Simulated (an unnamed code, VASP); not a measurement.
This is a calculation of YN for VASP 6.6.1.

Contents of INCAR:

```
PREC = Accurate ; ENCUT = 600
EDIFF = 1E-6 ; ISMEAR = -1
SIGMA = 0.05 ; LREAL = F
LASPH = T ; NELM = 120
ALGO = Normal ; ISIF = 2
LWAVE = F ; LCHARG = F
GGA = PS ; NBANDS = 15
GGA_COMPAT = F
```

The input KPOINTS:

```
Automatic mesh
0
Gamma
  9 9 9
```

File POSCAR:

```
YN
1.0
    0.0000000000      2.4546494773      2.4546494773
    2.4546494773      0.0000000000      2.4546494773
    2.4546494773      2.4546494773      0.0000000000
Y N
1 1
Direct
    0.0000000000      0.0000000000      0.0000000000
    0.5000000000      0.5000000000      0.5000000000
```

Potentials or basis: VASP PAW PBE potentials, release 64 (Y_sv, N).

Launch:

```bash
$ cat potpaw_PBE.64/Y_sv/POTCAR potpaw_PBE.64/N/POTCAR > POTCAR
$ mpirun -np 1 vasp_std > vasp.out
```

Set up the same calculation for the unnamed code. Potentials there: unnamed-code PAW.

As run (the cutoff follows the program's own potentials):

File input.yaml:

```yaml
crystal:
  lattice:
    - [0.0, 2.4546494773, 2.4546494773]
    - [2.4546494773, 0.0, 2.4546494773]
    - [2.4546494773, 2.4546494773, 0.0]
  atoms:
    - { symbol: "Y", position: [0.0, 0.0, 0.0] }
    - { symbol: "N", position: [0.5, 0.5, 0.5] }
hamiltonian:
  xc: pbesol
  pseudopotentials: { kind: paw }
kpoints:
  mp_grid: { grid: [9, 9, 9] }
scf:
  occupations: { method: fermi_dirac, width: 0.05 }
output:
  forces: true
  stress: true
  eigenvalues: true
```

Potentials or basis: unnamed-code PAW.

The run is started by

```sh
$ dft run input.yaml --threads 2 --pin off --max-ram 5632MiB --backend cpu --events-out ev --progress --plain --runs-dir out
```

Both were run:

|  | VASP | unnamed code | unnamed code less VASP |
| --- | --- | --- | --- |
| gap on the k mesh at the Fermi level (eV) | 0.19 | 0.19 | +0.004 |
| least direct gap on the mesh (eV) | 0.61 | 0.61 | +0.005 |
| pressure (GPa) | -5.4 | -5.2 | +0.19 |

VASP's potentials were made for PBE, not for PBEsol. With one functional, cell and mesh, what is left measures potentials, basis and numerics.

Noted on the unnamed code's run: odd divisions of the mesh miss points on the zone boundary, where band edges often lie, so the gap on the mesh can be too wide.

How long it took:

- unnamed code: 0.72 s of wall time on 2 threads of an Intel Xeon Platinum 8259CL (Skylake/Cascade Lake), started by `dft run input.yaml --threads 2 --pin off --max-ram 5632MiB --backend cpu --events-out ev --progress --plain --runs-dir out`.

Each time is that of a single run on a shared host, so it is rough. A run may also have computed things that aren't shown. The unnamed code was a development build. These times show the scale of the cost.
